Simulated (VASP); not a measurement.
A run of VASP 6.6.1:

The input INCAR:

```
SYSTEM = MgGa15N15
ALGO = Normal
EDIFF = 1E-6
ENCUT = 520
GGA = PE
ISIF = 2
ISMEAR = 0
ISPIN = 2
LASPH = .True.
LCHARG = .False.
LORBIT = 11
LREAL = Auto
LWAVE = .False.
MAGMOM = 0.04 0 0 0 0 0.07 0 0 0 0 0 0 0 0 0 0.04 0 0 0.07 0 0.01 0.08 0 0.05 0.01 0 0.02 0 0 0 0.01
NBANDS = 161
NELECT = 273.0
NELM = 150
NUPDOWN = 1.0
PREC = Accurate
SIGMA = 0.01
```

KPOINTS

```
Automatic mesh
0
Gamma
  1 1 1
  0.25 0.25 0.25
```

POSCAR

```
MgGa15N15
1.0
    6.4372426918      0.0000000000      0.0000000000
   -3.2186213459      5.5748157015      0.0000000000
    0.0000000000      0.0000000000     10.4870679887
Ga N Mg
15 15 1
Direct
    0.3406759481      0.1922372104      0.2615755742
    0.1700053159      0.3186271799      0.4892394527
    0.3305684530      0.1581474448      0.7498258487
    0.1636165735      0.3368636148      0.9985886771
    0.3342628771      0.6747741428      0.2507801341
    0.1622145813      0.8400252179      0.5026934042
    0.3315119415      0.6586783327      0.7475646004
    0.1659801364      0.8394330923      1.0025789435
    0.8342960085      0.1681252047      0.2490341005
    0.8299694671      0.1627957440      0.7452905049
    0.6641228817      0.3348339531      0.9994756212
    0.8369326087      0.6729833722      0.2530743134
    0.6693338144      0.8306507162      0.4963368855
    0.8266605546      0.6563967712      0.7501955272
    0.6644086343      0.8354916402      0.9992184245
    0.1649983315      0.3442336062      0.1844995392
    0.3305699314      0.1697282721      0.9394131796
    0.1656087422      0.3251084299      0.6843548761
    0.3322928734      0.6658343125      0.4389671539
    0.1733440293      0.8508323858      0.1922877319
    0.3316976373      0.6698499798      0.9379176833
    0.1603336690      0.8217713769      0.6953124228
    0.8367857085      0.1598443785      0.4344229607
    0.6712326185      0.3392047910      0.1875730788
    0.8314224789      0.1677103477      0.9360740059
    0.6597672349      0.3261201167      0.6917883592
    0.8361622323      0.6712954111      0.4366238322
    0.6661515871      0.8360523110      0.1863046113
    0.8321353733      0.6689650671      0.9404208971
    0.6646213698      0.8277790283      0.6877920238
    0.6528263972      0.3256677686      0.4943372793
```

Potentials or basis: VASP PAW PBE potentials, release 64 (Ga_d, N, Mg).

Run with:

```bash
$ cat potpaw_PBE.64/Ga_d/POTCAR potpaw_PBE.64/N/POTCAR potpaw_PBE.64/Mg/POTCAR > POTCAR
$ mpirun -np 1 vasp_std > vasp.out
```

Hardware: 1 thread of AMD EPYC 7R43 64-Core Processor (Zen 3), on a shared host.

Problem. How long does it take, and how much memory?

Solution. Run time: 40 min on 1 thread of AMD EPYC 7R43 64-Core Processor (Zen 3) (shared host), peak memory 0.82 GiB. Counts: scf iterations 19, k points 6.
